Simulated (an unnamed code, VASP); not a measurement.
# NbAs: VASP beside the unnamed code

```xyz
2
Lattice="0.0000 2.6366 2.6366 2.6366 0.0000 2.6366 2.6366 2.6366 0.0000" Properties=species:S:1:pos:R:3 pbc="T T T"
Nb    0.0000    0.0000    0.0000
As    2.6366    2.6366    2.6366
```

Alike in both runs: functional PBE; k mesh 18 × 18 × 18; occupations gaussian, width 0.1 eV; no spin polarisation.

The unnamed code relaxed the structure, and its values are those at the end. VASP's run is a single point on that final structure, the one shown.

```csv
,VASP,unnamed code
version,VASP 6.6.1,unnamed code
potentials or method,"VASP PAW PBE potentials, release 64 (Nb_sv, As)","scalar-relativistic, plane waves, PAW"
plane-wave cutoff (eV),520,420
valence electrons in the cell,18,28
```

|  | VASP | unnamed code | unnamed code less VASP |
| --- | --- | --- | --- |
| gap on the k mesh at the Fermi level (eV) | none | none | - |
| pressure (GPa) | 0.0 | 0.0 | -0.02 |

A gap of «none» marks a metal or a gap that the smearing closes. With one functional, cell and mesh, what is left measures potentials, basis and numerics. VASP's potentials hold 18 valence electrons a cell and the unnamed code's 28, so a difference there can come from the potentials and not from the codes.

Run times:

|  | VASP | unnamed code |
| --- | --- | --- |
| wall time | not given | 16 s |
| run on | 1 core | 1 thread |
| processor | AMD EPYC 7R43 (Zen 3) | Intel Xeon 6975P-C (Granite Rapids) |
| launch command | `mpirun -np 1 vasp_std > vasp.out` | `dft run input.yaml --threads 1 --pin off --max-ram 2560MiB --backend cpu --events-out ev --progress --plain --runs-dir out` |

Each run was timed once on a shared host, so it is rough. The unnamed code's time covers its whole relaxation, of 4 steps. The unnamed code was a development build. These times show the scale of the cost.
